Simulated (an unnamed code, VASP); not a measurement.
# Zr3TiB4: VASP beside the unnamed code

```
CELL_PARAMETERS angstrom
3.12454 0.00000 0.00000
-1.56227 2.70593 0.00000
0.00000 0.00000 12.25589
ATOMIC_POSITIONS crystal
Zr 0.00000 0.00000 0.72737
Zr 0.00000 0.00000 0.27263
Zr 0.33333 0.66667 0.50000
Ti 0.00000 0.00000 0.00000
B 0.33333 0.66667 0.87026
B 0.66667 0.33333 0.86998
B 0.33333 0.66667 0.12974
B 0.66667 0.33333 0.13002
```

Alike in both runs: functional PBE; k mesh 12 × 12 × 4; occupations gaussian, width 0.1 eV; no spin polarisation.

The unnamed code relaxed the structure, and its values are those at the end. VASP's run is a single point on that final structure, the one shown.

|  | VASP | unnamed code |
| --- | --- | --- |
| version | VASP 6.6.1 | unnamed code |
| potentials or method | VASP PAW PBE potentials, release 64 (Zr_sv, Ti_sv, B) | scalar-relativistic, plane waves, PAW |
| plane-wave cutoff (eV) | 520 | 420 |
| valence electrons in the cell | 60 | 60 |

```tsv
	VASP	unnamed code	unnamed code less VASP
gap on the k mesh at the Fermi level (eV)	none	none	-
pressure (GPa)	0.1	0.0	-0.08
```

A gap of «none» marks a metal or a gap that the smearing closes.

Cost of the runs:

|  | VASP | unnamed code |
| --- | --- | --- |
| wall time | not given | 16 s |
| run on | 1 core | 3 threads |
| processor | Intel Xeon 6975P-C (Granite Rapids) | Intel Xeon Platinum 8488C (Sapphire Rapids) |
| launch command | `mpirun -np 1 vasp_std > vasp.out` | `dft run input.yaml --threads 3 --pin off --max-ram 7680MiB --backend cpu --events-out ev --progress --plain --runs-dir out` |

Each run was timed once on a shared host, so it is rough. The unnamed code's time covers its whole relaxation, of 3 steps. The unnamed code was a development build. These times show the scale of the cost.
